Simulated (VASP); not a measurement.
Write the native input for VASP 6.6.1 that does the following.

| Item | Value |
| --- | --- |
| Task | single point |
| Functional | LDA |
| Potentials or basis | VASP PAW LDA potentials, release 64 (Cd, S) |
| Cutoff | 400 eV |
| k mesh | 12 × 12 × 1 |
| Occupations | gaussian, width 0.01 eV |
| Spin | no spin polarisation |
| Dipole correction | yes |
| Further INCAR settings | ALGO = Normal; EDIFF = 1e-06; NBANDS = 16; NELMDL = -8 |

The structure of CdS lies in POSCAR:

```
CdS
1.0
    4.2229049764      0.0000000000      0.0000000000
   -2.1114524882      3.6571429873      0.0000000000
    0.0000000000      0.0000000000     24.6000000000
Cd S
1 1
Direct
    0.3333333333      0.6666666667      0.3333015804
    0.6666666667      0.3333333333      0.3333650863
```

These files were run (other wordings do the same):

INCAR

```
PREC     = Accurate       # precision mode
ENCUT    = 400            # plane-wave cutoff, eV
EDIFF    = 1E-6           # SCF threshold, eV
ISMEAR   = 0              # smearing method
SIGMA    = 0.01           # smearing width, eV
LREAL    = F              # projectors in reciprocal space
LASPH    = T              # aspherical terms in the spheres
NELM     = 120            # most SCF steps
ALGO     = Normal         # electronic algorithm
ISIF     = 2              # what is computed and relaxed
LWAVE    = F              # write WAVECAR
LCHARG   = T              # write CHGCAR
LDIPOL   = T            
IDIPOL   = 3            
DIPOL    = 0.5 0.5 0.333
LELF     = T              # ELF
LVHAR    = T            
LVACPOTAV= T            
NBANDS   = 16             # bands
GGA_COMPAT= F            
NELMDL   = -8
```

KPOINTS

```
Automatic mesh
0
Gamma
  12 12 1
```

Potentials or basis: VASP PAW LDA potentials, release 64 (Cd, S).

Run with:

```console
$ cat potpaw_LDA.64/Cd/POTCAR potpaw_LDA.64/S/POTCAR > POTCAR
$ mpirun -np 1 vasp_std > vasp.out
```

Results of the run:

* Band gap on the k mesh: 1.49 eV

Run time: 2 min on 1 thread of Intel Xeon 8481C, with other jobs on the host, peak memory 0.31 GiB.
